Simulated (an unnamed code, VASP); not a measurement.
Two plane-wave programs on NaCl

The input INCAR:

```
SYSTEM = NaCl
ALGO = Normal ; EDIFF = 1E-6
ENCUT = 520 ; GGA = PE
ISIF = 2 ; ISMEAR = 0
LASPH = .True. ; LCHARG = .False.
LREAL = .False. ; LWAVE = .False.
NBANDS = 22 ; NELM = 100
PREC = Accurate ; SIGMA = 0.01
```

KPOINTS

```
k-points
0
Gamma
  6 6 4
  0 0 0
```

File POSCAR:

```
NaCl
1.0
    4.7781952003      0.0000000000      0.0000000000
   -2.3890976001      4.1380384277      0.0000000000
    0.0000000000      0.0000000000      5.6573040563
Na Cl
2 2
Direct
    0.3333333333      0.6666666667      0.2500000000
    0.6666666667      0.3333333333      0.7500000000
    0.6666666667      0.3333333333      0.2500000000
    0.3333333333      0.6666666667      0.7500000000
```

Input for the unnamed code:

```yaml
crystal:
  lattice:
    - [4.7781952003, 0.0, 0.0]
    - [-2.3890976001, 4.1380384277, 0.0]
    - [0.0, 0.0, 5.6573040563]
  atoms:
    - { symbol: Na, position: [0.3333333333, 0.6666666667, 0.25] }
    - { symbol: Na, position: [0.6666666667, 0.3333333333, 0.75] }
    - { symbol: Cl, position: [0.6666666667, 0.3333333333, 0.25] }
    - { symbol: Cl, position: [0.3333333333, 0.6666666667, 0.75] }
kpoints:
  mp_grid: { grid: [6, 6, 4] }
hamiltonian:
  xc: pbe
scf:
  occupations: { method: fixed }
  n_extra_bands: 5
output:
  forces: true
  stress: true
  eigenvalues: true
```

Alike in both runs: task single point; functional PBE; k mesh 6 × 6 × 4; no spin polarisation.

```csv
,VASP,unnamed code
version,VASP 6.6.1,unnamed code
potentials or method,"VASP PAW PBE potentials, release 64 (Na_pv, Cl)","plane waves, PAW"
plane-wave cutoff (eV),520,420
occupations,"gaussian, width 0.01 eV",fixed
valence electrons in the cell,28,32
```

```csv
,VASP,unnamed code,unnamed code less VASP
gap on the k mesh at the Fermi level (eV),4.74,4.74,+0.001
pressure (GPa),0.0,0.0,+0.03
```

VASP's potentials hold 28 valence electrons a cell and the unnamed code's 32, so a difference there can come from the potentials and not from the codes.

Run times:

|  | unnamed code | VASP |
| --- | --- | --- |
| wall time | 1.4 s | not given |
| run on | 2 threads | 1 core |
| processor | Arm Neoverse V1 | Intel Xeon 8259CL |
| launch command | `dft run input.yaml --threads 2 --pin off --max-ram 2764MiB --backend cpu --events-out ev --progress --plain --runs-dir out` | `mpirun -np 1 vasp_std > vasp.out` |

Each time is that of a single run on a host shared with other jobs, which can slow it. A run may also have computed things that aren't shown. The unnamed code was a development build.
